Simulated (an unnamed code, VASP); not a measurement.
One calculation of CsH, two programs

The input POSCAR:

```
CsH
1.0
    4.0056256121      0.0000000000      0.0000000000
    0.0000000000      4.0056256121      0.0000000000
    0.0000000000      0.0000000000      3.8130657897
Cs H
1 1
Direct
    0.0000000000      0.0000000000      0.0000000000
    0.5000000000      0.5000000000      0.5000000000
```

Contents of INCAR.step1:

```
SYSTEM = CsH
PREC = Accurate ; ENCUT = 520
EDIFF = 1E-5 ; ISMEAR = 0
SIGMA = 0.01 ; LREAL = .FALSE.
LASPH = .TRUE. ; NELM = 80
ALGO = Normal ; ISIF = 2
LWAVE = .TRUE. ; LCHARG = .FALSE.
GGA = PE ; NBANDS = 12
```

The input INCAR.step2:

```
SYSTEM = CsH
PREC = Accurate ; ENCUT = 520
EDIFF = 1E-6 ; ISMEAR = 0
SIGMA = 0.01 ; LREAL = .FALSE.
LASPH = .TRUE. ; NELM = 80
ALGO = Normal ; ISIF = 2
LWAVE = .FALSE. ; LCHARG = .FALSE.
GGA = PE ; LHFCALC = .TRUE.
HFSCREEN = 0.2079 ; PRECFOCK = Normal
ISTART = 1 ; NBANDS = 12
```

File KPOINTS:

```
Automatic mesh
0
G
  4 4 4
  0 0 0
```

Input for the unnamed code:

```yaml
crystal:
  lattice:
    - [4.0056256121, 0.0, 0.0]
    - [0.0, 4.0056256121, 0.0]
    - [0.0, 0.0, 3.8130657897]
  atoms:
    - { symbol: Cs, position: [0.0, 0.0, 0.0] }
    - { symbol: H, position: [0.5, 0.5, 0.5] }
kpoints:
  mp_grid: { grid: [4, 4, 4] }
  band_path:
    path: [[0.0, 0.0, 0.0], [0.0, 0.5, 0.0], [0.5, 0.5, 0.0], [0.5, 0.5, 0.5]]
    npoints: 1
hamiltonian:
  xc: hse06
scf:
  occupations: { method: fixed }
  n_extra_bands: 4
output:
  forces: true
  stress: true
  eigenvalues: true
  write_density: true
  write_potential: true
  elf: true
  volumetric_format: npy
```

Change from the starting cell: biaxial_xy strain +5.0%.

Alike in both runs: task single point; functional HSE06; k mesh 4 × 4 × 4; no spin polarisation.

```csv
,VASP,unnamed code
version,VASP 6.6.1,unnamed code
potentials or method,"VASP PAW PBE potentials, release 64 (Cs_sv, H)","plane waves, PAW"
plane-wave cutoff (eV),520,420
occupations,"gaussian, width 0.01 eV",fixed
valence electrons in the cell,10,10
```

The unnamed code gave:

- gap on the k mesh at the Fermi level (eV): 3.31
- pressure (GPa): -0.8
- traceless stress, the component that is largest in VASP (GPa): 1.26

Problem. Which values does VASP return?

Solution. gap on the k mesh at the Fermi level (eV): 3.28; pressure (GPa): -0.9; traceless stress, the component that is largest in VASP (GPa): 1.27.

The unnamed code's warnings: stress exchange threshold loose, stress scf threshold loose.

Neither program's run includes spin-orbit coupling.

Time and hardware:

|  | unnamed code | VASP |
| --- | --- | --- |
| wall time | 13 s | not given |
| run on | 4 threads | 1 core |
| processor | Arm Neoverse V1 | Intel Xeon 8259CL |
| launch command | `dft run input.yaml --threads 4 --pin off --max-ram 4608MiB --backend cpu --events-out ev --progress --plain --runs-dir out` | `mpirun -np 1 vasp_std > vasp.out` |

Each run was timed once on a shared host, so it is rough. A run may also have computed things that aren't shown. The unnamed code was a development build. These times show the scale of the cost.
